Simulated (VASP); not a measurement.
# CaO (F-43m) in VASP: further runs

The runs below take CaO through single point, with PBE.

Everything below comes from runs of VASP 6.6.1. Logs are shortened: lines on timing, memory, paths and dates and some standing lists are left out, and cuts for length are marked.

## 1. The cell of the first run

Symmetry: F-43m, No. 216, cubic system. Conventional cell: a = 5.213 Å, b = 5.213 Å, c = 5.213 Å, α = 90.00°, β = 90.00°, γ = 90.00°. Ca (site symmetry -43m) has 4 O at 2.26 Å within 3.0 Å. O (site symmetry -43m) has 4 Ca at 2.26 Å within 3.0 Å.

## 2. Single point, PBE

INCAR

```
PREC = Accurate
ENCUT = 600
EDIFF = 1E-6
ISMEAR = 0
SIGMA = 0.01
LREAL = F
LASPH = T
NELM = 120
ALGO = Normal
ISIF = 2
LWAVE = F
LCHARG = F
GGA = PE
NBANDS = 15
GGA_COMPAT = F
```

KPOINTS

```
Automatic mesh
0
Gamma
  14 14 14
```

POSCAR

```
CaO
1.0
    0.0000000000      2.6067317366      2.6067317366
    2.6067317366      0.0000000000      2.6067317366
    2.6067317366      2.6067317366      0.0000000000
Ca O
1 1
Direct
    0.0000000000      0.0000000000      0.0000000000
    0.2500000000      0.2500000000      0.2500000000
```

Potentials or basis: VASP PAW PBE potentials, release 64 (Ca_sv, O).

Started as:

```console
$ cat potpaw_PBE.64/Ca_sv/POTCAR potpaw_PBE.64/O/POTCAR > POTCAR
$ mpirun -np 1 vasp_std > vasp.out
```

OUTCAR:

```text
PREC = Accurate
   ENCUT = 600
   EDIFF = 1E-6
   ISMEAR = 0
   LREAL = F
   LASPH = T
   NELM = 120
   ISIF = 2
   GGA = PE

 ion  position               nearest neighbor table
   1  0.000  0.000  0.000-   2 2.26   2 2.26   2 2.26   2 2.26
   2  0.250  0.250  0.250-   1 2.26   1 2.26   1 2.26   1 2.26

  LATTYP: Found a face centered cubic cell.
 ALAT       =     5.2134634732

  Lattice vectors:

 A1 = (   0.0000000000,   2.6067317366,   2.6067317366)
 A2 = (   2.6067317366,   0.0000000000,   2.6067317366)
 A3 = (   2.6067317366,   2.6067317366,   0.0000000000)

Analysis of symmetry for initial positions (statically):
=====================================================================
 Subroutine PRICEL returns:
 Original cell was already a primitive cell.

 Routine SETGRP: Setting up the symmetry group for a
 face centered cubic supercell.

 Subroutine GETGRP returns: Found 24 space group operations
 (whereof 24 operations were pure point group operations)
 out of a pool of 48 trial point group operations.

The static configuration has the point symmetry T_d .

Analysis of symmetry for dynamics (positions and initial velocities):
=====================================================================
 Subroutine PRICEL returns:
 Original cell was already a primitive cell.

 Routine SETGRP: Setting up the symmetry group for a
 face centered cubic supercell.

 Subroutine GETGRP returns: Found 24 space group operations
 (whereof 24 operations were pure point group operations)
 out of a pool of 48 trial point group operations.

The dynamic configuration has the point symmetry T_d .

 Subroutine INISYM returns: Found 24 space group operations
 (whereof 24 operations are pure point group operations),
 and found     1 'primitive' translations

----------------------------------------------------------------------------------------

                                     Primitive cell

  volume of cell :      35.4257

  direct lattice vectors                    reciprocal lattice vectors
     0.000000000  2.606731737  2.606731737    -0.191811069  0.191811069  0.191811069
     2.606731737  0.000000000  2.606731737     0.191811069 -0.191811069  0.191811069
     2.606731737  2.606731737  0.000000000     0.191811069  0.191811069 -0.191811069

  length of vectors
     3.686475375  3.686475375  3.686475375     0.332226516  0.332226516  0.332226516

  position of ions in fractional coordinates (direct lattice)
     0.000000000  0.000000000  0.000000000
     0.250000000  0.250000000  0.250000000

  ion indices of the primitive-cell ions
   primitive index   ion index
                 1           1
                 2           2

----------------------------------------------------------------------------------------

 KPOINTS: Automatic mesh

Automatic generation of k-mesh.
 Grid dimensions read from file:
 generate k-points for:   14   14   14

 Generating k-lattice:

  Cartesian coordinates                     Fractional coordinates (reciprocal lattice)
    -0.013700791  0.013700791  0.013700791     0.071428571  0.000000000  0.000000000
     0.013700791 -0.013700791  0.013700791     0.000000000  0.071428571  0.000000000
     0.013700791  0.013700791 -0.013700791     0.000000000  0.000000000  0.071428571

  Length of vectors
     0.023730465  0.023730465  0.023730465

  Shift w.r.t. Gamma in fractional coordinates (k-lattice)
     0.000000000  0.000000000  0.000000000

 Subroutine IBZKPT returns following result:
 ===========================================

 Found    104 irreducible k-points:

 Following reciprocal coordinates:
            Coordinates               Weight
  0.000000  0.000000  0.000000      1.000000
  0.071429  0.000000  0.000000      8.000000
  0.142857  0.000000  0.000000      8.000000
  0.214286  0.000000  0.000000      8.000000
  0.285714  0.000000  0.000000      8.000000
  0.357143  0.000000  0.000000      8.000000
[... 16 lines left out ...]
  0.214286  0.142857  0.000000     24.000000
  0.285714  0.142857  0.000000     24.000000
 [... further k-points ...]
   k-points           NKPTS =    104   k-points in BZ     NKDIM =    104   number of bands    NBANDS=     15
   number of dos      NEDOS =    301   number of ions     NIONS =      2
   total plane-waves  NPLWV =  27000
   dimension x,y,z NGX =    30 NGY =   30 NGZ =   30
   dimension x,y,z NGXF=    60 NGYF=   60 NGZF=   60
   ions per type =               1   1
   NGX,Y,Z   is equivalent  to a cutoff of  13.53, 13.53, 13.53 a.u.
   NGXF,Y,Z  is equivalent  to a cutoff of  27.06, 27.06, 27.06 a.u.
 SYSTEM =  unknown system
   PREC   = accura    normal or accurate (medium, high low for compatibility)
   ISTART =      0    job   : 0-new  1-cont  2-samecut
   ICHARG =      2    charge: 1-file 2-atom 10-const
   ISPIN  =      1    spin polarized calculation?
   LNONCOLLINEAR =      F non collinear calculations
   LSORBIT =      F    spin-orbit coupling
   LASPH  =      T    aspherical Exc in radial PAW
   ENCUT  =  600.0 eV  44.10 Ry    6.64 a.u.   7.36  7.36  7.36*2*pi/ulx,y,z
   NELM   =    120;   NELMIN=  2; NELMDL= -5     # of ELM steps
   EDIFF  = 0.1E-05   stopping-criterion for ELM
   LREAL  =      F    real-space projection
[... 7 lines left out ...]
   TEBEG  =    0.0;   TEEND  =   0.0 temperature during run
   PSTRESS=    0.0 pullay stress
   NELECT =      16.0000    total number of electrons
   NUPDOWN=      -1.0000    fix difference up-down
   EMIN   =  10.00;   EMAX   =-10.00  energy-range for DOS
   EFERMI =   0.00;   METHOD = LEGACY
   ISMEAR =     0;   SIGMA  =   0.01  broadening in eV -4-tet -1-fermi 0-gaus
   EFERMI_NEDOS =   21; number of points for ismear=-14 and -15
   IALGO  =     38    algorithm
   IMIX   =      4    mixing-type and parameters
     AMIX     =   0.40;   BMIX     =  1.00
     AMIX_MAG =   1.60;   BMIX_MAG =  1.00
  volume/ion in A,a.u.               =      17.71       119.53
  Fermi-wavevector in a.u.,A,eV,Ry     =   1.256055  2.373599 21.465543  1.577673
  Thomas-Fermi vector in A             =   2.389781
   LORBIT       =      0    0 simple, 1 ext, 2 COOP (PROOUT), +10 PAW based schemes
   GGA     = PE    functional components
   LHFCALC =     F    Hartree Fock is set to
   AEXX    =    0.0000 exact exchange contribution
   IVDW    =     0    specifies the selected vdW correction
   LEPSILON=     F    determine dielectric tensor
   LRPA    =     F    only Hartree local field effects (RPA)
 non-spin polarized calculation
 Gauss-broadening in eV      SIGMA  =   0.01
  energy-cutoff  :      600.00
  volume of cell :       35.43
 maximum number of plane-waves:      1243
 NGX is ok and might be reduce to    30
   NGX = 15   NGY = 15   NGZ = 15

 number of electron      16.0000003 magnetization

 Free energy of the ion-electron system (eV)
  ---------------------------------------------------
  ext. energy  EPLUGINS =         0.00000000
  ---------------------------------------------------
  free energy    TOTEN  =       -12.44140163 eV

  energy without entropy =      -12.44140163  energy(sigma->0) =      -12.44140163

 E-fermi :   0.5231     XC(G=0):  -9.0417

 val. band max:        0.4801032003   @ k =  -0.2857   0.5000   0.2143
 cond. band min:       3.8063800991   @ k =   0.0000   0.0000   0.0000
 fundamental gap:      3.3262768989
 Fermi energy:         0.5231469641

 k-point     1 :       0.0000    0.0000    0.0000
  band No.  band energies     occupation
      1     -36.6691      2.00000
      2     -17.6093      2.00000
      3     -17.6093      2.00000
      4     -17.6093      2.00000
      5     -14.3132      2.00000
      6      -0.1458      2.00000
      7      -0.1458      2.00000
      8      -0.1458      2.00000
      9       3.8064      0.00000
     10       8.4526      0.00000
     11       8.4526      0.00000
     12      10.0838      0.00000
     13      10.0838      0.00000
     14      10.0838      0.00000
     15      17.0381      0.00000

 k-point     2 :       0.0714    0.0000    0.0000
  band No.  band energies     occupation
      1     -36.6669      2.00000
      2     -17.6512      2.00000
      3     -17.6120      2.00000
      4     -17.6120      2.00000
      5     -14.2718      2.00000
      6      -0.2112      2.00000
      7      -0.1308      2.00000
      8      -0.1308      2.00000
      9       3.9977      0.00000
     10       8.3854      0.00000
     11       8.3854      0.00000
     12      10.0034      0.00000
     13      10.1449      0.00000
     14      10.1449      0.00000
     15      16.2836      0.00000

 k-point     3 :       0.1429    0.0000    0.0000
  band No.  band energies     occupation
      1     -36.6606      2.00000
      2     -17.7631      2.00000
      3     -17.6195      2.00000
      4     -17.6195      2.00000
      5     -14.1623      2.00000
      6      -0.3549      2.00000
      7      -0.0900      2.00000
      8      -0.0900      2.00000
      9       4.4971      0.00000
     10       8.2462      0.00000
     11       8.2462      0.00000
     12       9.7956      0.00000
     13      10.2608      0.00000
     14      10.2608      0.00000
     15      15.0653      0.00000
[... 343 lines left out ...]
 k-point    23 :       0.2143    0.1429    0.0000
  band No.  band energies     occupation
      1     -36.6510      2.00000
      2     -17.8893      2.00000
      3     -17.6486      2.00000
      4     -17.6478      2.00000
      5     -14.0061      2.00000
      6      -0.5721      2.00000
      7       0.0044      2.00000
      8       0.0143      2.00000
      9       5.2059      0.00000
     10       7.3927      0.00000
     11       8.6656      0.00000
     12       9.8801      0.00000
     13      10.1701      0.00000
     14      10.2896      0.00000
     15      15.0561      0.00000

 k-point    24 :       0.2857    0.1429    0.0000
  band No.  band energies     occupation
      1     -36.6422      2.00000
      2     -18.0160      2.00000
      3     -17.6638      2.00000
      4     -17.6618      2.00000
      5     -13.8783      2.00000
      6      -0.6309      2.00000
      7       0.0413      2.00000
      8       0.0769      2.00000
      9       5.7477      0.00000
     10       7.2387      0.00000
     11       8.6637      0.00000
     12       9.6419      0.00000
     13      10.1548      0.00000
     14      10.3950      0.00000
     15      14.0190      0.00000

 [... further k-points ...]

------------------------ aborting loop because EDIFF is reached ----------------------------------------

  FORCE on cell =-STRESS in cart. coord.  units (eV):
  Direction    XX          YY          ZZ          XY          YZ          ZX
  --------------------------------------------------------------------------------------
  -------------------------------------------------------------------------------------
  Total        0.3895976      0.3895976      0.3895976      0.0000000      0.0000000      0.0000000
  in kB       17.6200773     17.6200773     17.6200773      0.0000000      0.0000000      0.0000000
  external PRESSURE =      17.6200773 kB  Pullay stress =       0.0000000 kB

 VOLUME and BASIS-vectors are now :
 -----------------------------------------------------------------------------
  energy-cutoff  :      600.00
  volume of cell :       35.43
      direct lattice vectors                 reciprocal lattice vectors
     0.000000000  2.606731737  2.606731737    -0.191811069  0.191811069  0.191811069
     2.606731737  0.000000000  2.606731737     0.191811069 -0.191811069  0.191811069
     2.606731737  2.606731737  0.000000000     0.191811069  0.191811069 -0.191811069

 POSITION                                       TOTAL-FORCE (eV/Angst)
 -----------------------------------------------------------------------------------
      0.00000      0.00000      0.00000         0.000000      0.000000      0.000000
      1.30337      1.30337      1.30337        -0.000000     -0.000000     -0.000000
 -----------------------------------------------------------------------------------
    total drift:                               -0.000000     -0.000000     -0.000000

  FREE ENERGIE OF THE ION-ELECTRON SYSTEM (eV)
  ---------------------------------------------------
  free  energy   TOTEN  =       -12.4414016343 eV

  energy  without entropy=      -12.4414016343  energy(sigma->0) =      -12.44140163
```

Run time: 57 s. Hardware: 1 thread of Intel Xeon 8259CL, shared host; peak memory 0.22 GiB.

Results:

```
Free energy            : -12.4414 eV
Pressure               : 1.8 GPa
Band gap on the k mesh : 3.33 eV (least direct gap 3.95 eV)
```

Levels at points of the mesh, in eV from the valence-band top:
```csv
k point,band 4,band 5,band 6,band 7,band 8,band 9,band 10,band 11,band 12,band 13
"(0.00, 0.00, 0.00)",-18.09,-14.79,-0.63,-0.63,-0.63,3.33,7.97,7.97,9.60,9.60
"(0.50, 0.00, 0.00)",-18.14,-14.14,-0.99,-0.37,-0.37,6.14,7.88,7.88,8.23,9.38
"(0.50, 0.50, 0.00)",-18.23,-13.94,-1.43,0.00,0.00,4.93,6.63,9.01,9.34,9.34
```

Caveat: the structure was generated, so it needn't be the stable form of CaO.

## 3. Single point, PBE

INCAR

```
PREC = Accurate
ENCUT = 600
EDIFF = 1E-6
ISMEAR = 0
SIGMA = 0.01
LREAL = False
LASPH = True
NELM = 120
ALGO = Normal
ISIF = 2
LWAVE = False
LCHARG = False
GGA = PE
NBANDS = 15
GGA_COMPAT = False
```

KPOINTS

```
Automatic mesh
0
Gamma
  16 16 16
```

POSCAR is that of step 2.

Potentials or basis: VASP PAW PBE potentials, release 64 (Ca_sv, O).

Started as:

```console
$ cat potpaw_PBE.64/Ca_sv/POTCAR potpaw_PBE.64/O/POTCAR > POTCAR
$ mpirun -np 1 vasp_std > vasp.out
```

Run time: 89 s. Hardware: 1 thread of Intel Xeon 8259CL, shared host; peak memory 0.24 GiB.

The run converged. Its results:

```
Free energy            : -12.4414 eV
Pressure               : 1.8 GPa
Band gap on the k mesh : 3.33 eV (least direct gap 3.95 eV)
```

Levels at points of the mesh, in eV from the valence-band top:
| k point | band 4 | band 5 | band 6 | band 7 | band 8 | band 9 | band 10 | band 11 | band 12 | band 13 |
| --- | --- | --- | --- | --- | --- | --- | --- | --- | --- | --- |
| (0.00, 0.00, 0.00) | -18.09 | -14.79 | -0.63 | -0.63 | -0.63 | 3.33 | 7.97 | 7.97 | 9.60 | 9.60 |
| (0.50, 0.00, 0.00) | -18.14 | -14.14 | -1.00 | -0.37 | -0.37 | 6.14 | 7.88 | 7.88 | 8.23 | 9.38 |
| (0.50, 0.50, 0.00) | -18.23 | -13.94 | -1.43 | 0.00 | 0.00 | 4.93 | 6.63 | 9.01 | 9.34 | 9.34 |

Caveat: the structure was generated, so it needn't be the stable form of CaO. A k mesh can miss the band edges.
